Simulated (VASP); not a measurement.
# BiP (Fm-3m) in VASP: single point with r2SCAN

Aim: the single point of BiP with r2SCAN.

Program: VASP 6.6.1. These are calculated values, not measurements. Logs are shortened: lines on timing, memory, paths and dates and some standing lists are left out, and cuts for length are marked.

## 1. The cell of the first run

It takes space group Fm-3m (No. 225, cubic). Conventional cell: a = 5.794 Å, b = 5.794 Å, c = 5.794 Å, α = 90.00°, β = 90.00°, γ = 90.00°. Within 3.8 Å of Bi (site symmetry m-3m) lie 6 P at 2.90 Å. P (site symmetry m-3m) has 6 Bi at 2.90 Å within 3.8 Å.

## 2. Single point, r2SCAN

The input, POSCAR:

```
BiP
1.0
    0.0000000000      2.8972220000      2.8972220000
    2.8972220000      0.0000000000      2.8972220000
    2.8972220000      2.8972220000      0.0000000000
Bi P
1 1
Direct
    0.0000000000      0.0000000000      0.0000000000
    0.5000000000      0.5000000000      0.5000000000
```

The input, INCAR.step1:

```
PREC     = Accurate       # precision mode
ENCUT    = 550            # plane-wave cutoff, eV
ISMEAR   = -1             # smearing method
SIGMA    = 0.0112         # smearing width, eV
LREAL    = False          # projectors in reciprocal space
LASPH    = True           # aspherical terms in the spheres
NELM     = 120            # most SCF steps
NBANDS   = 17             # bands
GGA      = PE             # functional
ALGO     = Normal         # electronic algorithm
EDIFF    = 1E-5           # SCF threshold, eV
LWAVE    = True           # write WAVECAR
LCHARG   = False          # write CHGCAR
GGA_COMPAT= False
```

The input, INCAR.step2:

```
PREC     = Accurate       # precision mode
ENCUT    = 550            # plane-wave cutoff, eV
EDIFF    = 1E-6           # SCF threshold, eV
ISMEAR   = -1             # smearing method
SIGMA    = 0.0112         # smearing width, eV
LREAL    = False          # projectors in reciprocal space
LASPH    = True           # aspherical terms in the spheres
NELM     = 120            # most SCF steps
ALGO     = Normal         # electronic algorithm
ISIF     = 2              # what is computed and relaxed
LWAVE    = False          # write WAVECAR
LCHARG   = True           # write CHGCAR
METAGGA  = R2SCAN         # meta-GGA
LMIXTAU  = True         
LELF     = True           # ELF
LVHAR    = True         
NBANDS   = 17             # bands
ISTART   = 1            
GGA_COMPAT= False
```

The input, KPOINTS:

```
Automatic mesh
0
Gamma
  8 8 8
```

Potentials or basis: VASP PAW PBE potentials, release 64 (Bi_d, P).

Command:

```bash
$ cat potpaw_PBE.64/Bi_d/POTCAR potpaw_PBE.64/P/POTCAR > POTCAR
$ cp INCAR.step1 INCAR
$ mpirun -np 1 vasp_std > vasp.out
$ cp INCAR.step2 INCAR
$ mpirun -np 1 vasp_std > vasp.out
```

OUTCAR:

```text
PREC = Accurate
   ENCUT = 550
   EDIFF = 1E-6
   ISMEAR = -1
   LREAL = False
   LASPH = True
   NELM = 120
   ISIF = 2
   METAGGA = R2SCAN
   ISTART = 1

 ion  position               nearest neighbor table
   1  0.000  0.000  0.000-   2 2.90   2 2.90   2 2.90   2 2.90   2 2.90   2 2.90
   2  0.500  0.500  0.500-   1 2.90   1 2.90   1 2.90   1 2.90   1 2.90   1 2.90

  LATTYP: Found a face centered cubic cell.
 ALAT       =     5.7944440000

  Lattice vectors:

 A1 = (   0.0000000000,   2.8972220000,   2.8972220000)
 A2 = (   2.8972220000,   0.0000000000,   2.8972220000)
 A3 = (   2.8972220000,   2.8972220000,   0.0000000000)

Analysis of symmetry for initial positions (statically):
=====================================================================
 Subroutine PRICEL returns:
 Original cell was already a primitive cell.

 Routine SETGRP: Setting up the symmetry group for a
 face centered cubic supercell.

 Subroutine GETGRP returns: Found 48 space group operations
 (whereof 48 operations were pure point group operations)
 out of a pool of 48 trial point group operations.

The static configuration has the point symmetry O_h .

Analysis of symmetry for dynamics (positions and initial velocities):
=====================================================================
 Subroutine PRICEL returns:
 Original cell was already a primitive cell.

 Routine SETGRP: Setting up the symmetry group for a
 face centered cubic supercell.

 Subroutine GETGRP returns: Found 48 space group operations
 (whereof 48 operations were pure point group operations)
 out of a pool of 48 trial point group operations.

The dynamic configuration has the point symmetry O_h .

 Subroutine INISYM returns: Found 48 space group operations
 (whereof 48 operations are pure point group operations),
 and found     1 'primitive' translations

----------------------------------------------------------------------------------------

                                     Primitive cell

  volume of cell :      48.6380

  direct lattice vectors                    reciprocal lattice vectors
     0.000000000  2.897222000  2.897222000    -0.172579112  0.172579112  0.172579112
     2.897222000  0.000000000  2.897222000     0.172579112 -0.172579112  0.172579112
     2.897222000  2.897222000  0.000000000     0.172579112  0.172579112 -0.172579112

  length of vectors
     4.097290646  4.097290646  4.097290646     0.298915790  0.298915790  0.298915790

  position of ions in fractional coordinates (direct lattice)
     0.000000000  0.000000000  0.000000000
     0.500000000  0.500000000  0.500000000

  ion indices of the primitive-cell ions
   primitive index   ion index
                 1           1
                 2           2

----------------------------------------------------------------------------------------

 KPOINTS: Automatic mesh

Automatic generation of k-mesh.
 Grid dimensions read from file:
 generate k-points for:    8    8    8

 Generating k-lattice:

  Cartesian coordinates                     Fractional coordinates (reciprocal lattice)
    -0.021572389  0.021572389  0.021572389     0.125000000  0.000000000  0.000000000
     0.021572389 -0.021572389  0.021572389     0.000000000  0.125000000  0.000000000
     0.021572389  0.021572389 -0.021572389     0.000000000  0.000000000  0.125000000

  Length of vectors
     0.037364474  0.037364474  0.037364474

  Shift w.r.t. Gamma in fractional coordinates (k-lattice)
     0.000000000  0.000000000  0.000000000

 Subroutine IBZKPT returns following result:
 ===========================================

 Found     29 irreducible k-points:

 Following reciprocal coordinates:
            Coordinates               Weight
  0.000000  0.000000  0.000000      1.000000
  0.125000  0.000000  0.000000      8.000000
  0.250000  0.000000  0.000000      8.000000
  0.375000  0.000000  0.000000      8.000000
  0.500000  0.000000  0.000000      4.000000
  0.125000  0.125000  0.000000      6.000000
[... 16 lines left out ...]
  0.500000  0.250000  0.125000     48.000000
 -0.375000  0.250000  0.125000     24.000000
 [... further k-points ...]
   k-points           NKPTS =     29   k-points in BZ     NKDIM =     29   number of bands    NBANDS=     17
   number of dos      NEDOS =    301   number of ions     NIONS =      2
   total plane-waves  NPLWV =  32768
   dimension x,y,z NGX =    32 NGY =   32 NGZ =   32
   dimension x,y,z NGXF=    64 NGYF=   64 NGZF=   64
   ions per type =               1   1
   NGX,Y,Z   is equivalent  to a cutoff of  12.98, 12.98, 12.98 a.u.
   NGXF,Y,Z  is equivalent  to a cutoff of  25.97, 25.97, 25.97 a.u.
 SYSTEM =  unknown system
   PREC   = accura    normal or accurate (medium, high low for compatibility)
   ISTART =      1    job   : 0-new  1-cont  2-samecut
   ICHARG =      0    charge: 1-file 2-atom 10-const
   ISPIN  =      1    spin polarized calculation?
   LNONCOLLINEAR =      F non collinear calculations
   LSORBIT =      F    spin-orbit coupling
   LASPH  =      T    aspherical Exc in radial PAW
   ENCUT  =  550.0 eV  40.42 Ry    6.36 a.u.   7.83  7.83  7.83*2*pi/ulx,y,z
   NELM   =    120;   NELMIN=  2; NELMDL=  0     # of ELM steps
   EDIFF  = 0.1E-05   stopping-criterion for ELM
   LREAL  =      F    real-space projection
   EDIFFG = 0.1E-04   stopping-criterion for IOM
   NSW    =      0    number of steps for IOM
   IBRION =     -1    ionic relax: 0-MD 1-quasi-New 2-CG
   NFREE  =      0    steps in history (QN), initial steepest desc. (CG)
   ISIF   =      2    stress and relaxation
   ISYM   =      2    0-nonsym 1-usesym 2-fastsym
   POTIM  = 0.5000    time-step for ionic-motion
   TEBEG  =    0.0;   TEEND  =   0.0 temperature during run
   PSTRESS=    0.0 pullay stress
   NELECT =      20.0000    total number of electrons
   NUPDOWN=      -1.0000    fix difference up-down
   EMIN   =  10.00;   EMAX   =-10.00  energy-range for DOS
   EFERMI =   0.00;   METHOD = LEGACY
   ISMEAR =    -1;   SIGMA  =   0.01  broadening in eV -4-tet -1-fermi 0-gaus
   EFERMI_NEDOS =   21; number of points for ismear=-14 and -15
   IALGO  =     38    algorithm
   IMIX   =      4    mixing-type and parameters
     AMIX     =   0.40;   BMIX     =  1.00
     AMIX_MAG =   1.60;   BMIX_MAG =  1.00
  volume/ion in A,a.u.               =      24.32       164.11
  Fermi-wavevector in a.u.,A,eV,Ry     =   1.217381  2.300516 20.164047  1.482016
  Thomas-Fermi vector in A             =   2.352703
   LORBIT       =      0    0 simple, 1 ext, 2 COOP (PROOUT), +10 PAW based schemes
   METAGGA = R2SCAN    functional components
   LHFCALC =     F    Hartree Fock is set to
   AEXX    =    0.0000 exact exchange contribution
   IVDW    =     0    specifies the selected vdW correction
   LEPSILON=     F    determine dielectric tensor
   LRPA    =     F    only Hartree local field effects (RPA)
 non-spin polarized calculation
  energy-cutoff  :      550.00
  volume of cell :       48.64
 maximum number of plane-waves:      1458
   NGX = 15   NGY = 15   NGZ = 15

 number of electron      19.9999993 magnetization

 Free energy of the ion-electron system (eV)
  ---------------------------------------------------
  ext. energy  EPLUGINS =         0.00000000
  ---------------------------------------------------
  free energy    TOTEN  =       -67.18603778 eV

  energy without entropy =      -67.18578342  energy(sigma->0) =      -67.18591060

 E-fermi :   7.5753     XC(G=0): -10.9089

 val. band max:        7.5750728718   @ k =   0.5000   0.0000   0.0000
 cond. band min:       7.7347388927   @ k =   0.5000   0.0000   0.0000
 fundamental gap:      0.1596660209
 Fermi energy:         7.5752723236

 k-point     1 :       0.0000    0.0000    0.0000
  band No.  band energies     occupation
      1     -16.3957      2.00000
      2     -16.3957      2.00000
      3     -16.3957      2.00000
      4     -16.3941      2.00000
      5     -16.3941      2.00000
      6      -7.1684      2.00000
[... 9 lines left out ...]
     16      13.4364      0.00000
     17      15.8646      0.00000

 k-point     2 :       0.1250    0.0000    0.0000
  band No.  band energies     occupation
      1     -16.3968      2.00000
      2     -16.3968      2.00000
      3     -16.3948      2.00000
      4     -16.3910      2.00000
      5     -16.3910      2.00000
      6      -6.9666      2.00000
[... 9 lines left out ...]
     16      13.8178      0.00000
     17      17.0542      0.00000

 k-point     3 :       0.2500    0.0000    0.0000
  band No.  band energies     occupation
      1     -16.4023      2.00000
      2     -16.4023      2.00000
      3     -16.3927      2.00000
      4     -16.3805      2.00000
      5     -16.3805      2.00000
      6      -6.3673      2.00000
[... 9 lines left out ...]
     16      14.8057      0.00000
     17      19.4164      0.00000

 k-point     4 :       0.3750    0.0000    0.0000
  band No.  band energies     occupation
      1     -16.4078      2.00000
      2     -16.4078      2.00000
      3     -16.3908      2.00000
      4     -16.3700      2.00000
      5     -16.3700      2.00000
      6      -5.3978      2.00000
[... 9 lines left out ...]
     16      16.2441      0.00000
     17      19.9570      0.00000

 k-point     5 :       0.5000    0.0000    0.0000
  band No.  band energies     occupation
      1     -16.4101      2.00000
      2     -16.4101      2.00000
      3     -16.3901      2.00000
      4     -16.3657      2.00000
      5     -16.3657      2.00000
      6      -4.3974      2.00000
[... 9 lines left out ...]
     16      17.3273      0.00000
     17      18.0365      0.00000

 k-point     6 :       0.1250    0.1250    0.0000
  band No.  band energies     occupation
      1     -16.3995      2.00000
      2     -16.3978      2.00000
      3     -16.3917      2.00000
      4     -16.3900      2.00000
      5     -16.3900      2.00000
      6      -6.9004      2.00000
[... 9 lines left out ...]
     16      14.5435      0.00000
     17      16.0695      0.00000
[... 281 lines left out ...]
 k-point    21 :       0.5000    0.5000    0.0000
  band No.  band energies     occupation
      1     -16.4411      2.00000
      2     -16.4102      2.00000
      3     -16.3771      2.00000
      4     -16.3561      2.00000
      5     -16.3561      2.00000
      6      -4.3211      2.00000
[... 9 lines left out ...]
     16      19.9802      0.00000
     17      19.9802      0.00000

 k-point    22 :       0.3750    0.2500    0.1250
  band No.  band energies     occupation
      1     -16.4116      2.00000
      2     -16.3968      2.00000
      3     -16.3944      2.00000
      4     -16.3766      2.00000
      5     -16.3722      2.00000
      6      -5.8608      2.00000
[... 9 lines left out ...]
     16      17.2016      0.00000
     17      17.4660      0.00000

 k-point    23 :       0.5000    0.2500    0.1250
  band No.  band energies     occupation
      1     -16.4157      2.00000
      2     -16.3979      2.00000
      3     -16.3903      2.00000
      4     -16.3725      2.00000
      5     -16.3670      2.00000
      6      -4.9490      2.00000
[... 9 lines left out ...]
     16      17.5585      0.00000
     17      19.0426      0.00000

 k-point    24 :      -0.3750    0.2500    0.1250
  band No.  band energies     occupation
      1     -16.4172      2.00000
      2     -16.3998      2.00000
      3     -16.3840      2.00000
      4     -16.3750      2.00000
      5     -16.3640      2.00000
      6      -4.0784      2.00000
[... 9 lines left out ...]
     16      18.2856      0.00000
     17      19.2207      0.00000

 [... further k-points ...]

------------------------ aborting loop because EDIFF is reached ----------------------------------------

  FORCE on cell =-STRESS in cart. coord.  units (eV):
  Direction    XX          YY          ZZ          XY          YZ          ZX
  --------------------------------------------------------------------------------------
  -------------------------------------------------------------------------------------
  Total        0.3451652      0.3451652      0.3451652      0.0000000      0.0000000      0.0000000
  in kB       11.3700478     11.3700478     11.3700478      0.0000000      0.0000000      0.0000000
  external PRESSURE =      11.3700478 kB  Pullay stress =       0.0000000 kB

 VOLUME and BASIS-vectors are now :
 -----------------------------------------------------------------------------
  energy-cutoff  :      550.00
  volume of cell :       48.64
      direct lattice vectors                 reciprocal lattice vectors
     0.000000000  2.897222000  2.897222000    -0.172579112  0.172579112  0.172579112
     2.897222000  0.000000000  2.897222000     0.172579112 -0.172579112  0.172579112
     2.897222000  2.897222000  0.000000000     0.172579112  0.172579112 -0.172579112

 POSITION                                       TOTAL-FORCE (eV/Angst)
 -----------------------------------------------------------------------------------
      0.00000      0.00000      0.00000         0.000000     -0.000000      0.000000
      2.89722      2.89722      2.89722        -0.000000      0.000000     -0.000000
 -----------------------------------------------------------------------------------
    total drift:                                0.000000     -0.000000     -0.000000

  FREE ENERGIE OF THE ION-ELECTRON SYSTEM (eV)
  ---------------------------------------------------
  free  energy   TOTEN  =       -67.1860377835 eV

  energy  without entropy=      -67.1857834219  energy(sigma->0) =      -67.18591060
```

It took 58 s on 1 thread of Intel Xeon 8481C, shared host; peak memory 0.19 GiB.

What came out:

- Free energy: -67.1860 eV
- Pressure: 1.1 GPa
- Band gap on the k mesh: zero (filled and empty bands touch)

Levels at points of the mesh, in eV from the Fermi level:
| k point | band 8 | band 9 | band 10 | band 11 | band 12 | band 13 |
| --- | --- | --- | --- | --- | --- | --- |
| (0.00, 0.00, 0.00) | -2.02 | -2.02 | -2.02 | 4.23 | 4.23 | 4.23 |
| (0.50, 0.00, 0.00) | -1.12 | -1.12 | 0.00 | 0.00 | 0.16 | 0.19 |
| (0.50, 0.50, 0.00) | -6.45 | -4.10 | -4.10 | 2.80 | 6.09 | 6.09 |

Caveat: the PAW data sets were made with another functional, which shifts forces and pressure a little; spin-orbit coupling is left out, which moves the levels of the heavy elements.

The gap in the log of VASP goes by the Fermi energy; the results here count the filled bands.